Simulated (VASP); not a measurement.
Here is a VASP 6.6.1 calculation.

File INCAR:

```
PREC = Accurate
ENCUT = 400
EDIFF = 1E-6
ISMEAR = 0
SIGMA = 0.02
LREAL = F
LASPH = T
NELM = 120
ALGO = Normal
ISIF = 2
LWAVE = F
LCHARG = T
LDIPOL = T
IDIPOL = 3
DIPOL = 0.5 0.5 0.500
GGA = PE
IVDW = 12
LELF = T
LVHAR = T
LVACPOTAV = T
NBANDS = 18
GGA_COMPAT = F
NELMDL = -8
```

KPOINTS

```
regular mesh
0
Gamma
  9 9 1
```

POSCAR

```
PtSe2
1.0
    3.5210000000      0.0000000000      0.0000000000
   -1.7605000000      3.0492754467      0.0000000000
    0.0000000000      0.0000000000     32.0000000000
Pt Se
1 2
Direct
    0.0000000000      0.0000000000      0.5000000000
    0.3333333333      0.6666666667      0.5387187500
    0.6666666667      0.3333333333      0.4612812500
```

Potentials or basis: VASP PAW PBE potentials, release 64 (Pt, Se).

The run is started by

```sh
$ cat potpaw_PBE.64/Pt/POTCAR potpaw_PBE.64/Se/POTCAR > POTCAR
$ mpirun -np 1 vasp_std > vasp.out
```

Problem. What does it give for the largest force?

Solution. 3.044 eV/Å.

Problem. Predict the dispersion energy per atom.

Solution. -0.337 eV.

Problem. Estimate the band gap on the k mesh.

Solution. 1.58 eV (least direct gap 1.86 eV).

Problem. What does it give for the ionisation potential of the upper face?

Solution. 5.56 eV.

Forces on the atoms (eV/Å):
```
Pt   0.000  0.000  0.000
Se   0.000  0.000  3.044
Se   0.000  0.000 -3.044
```

Caveat: spin-orbit coupling is left out, which moves the levels of the heavy elements.

Cost: the PBE+D3(BJ) single point behind this (3 atoms in its input) took 85 s of wall time on one MPI rank of Intel Xeon 8481C. The host was shared with other jobs, which can slow a run.
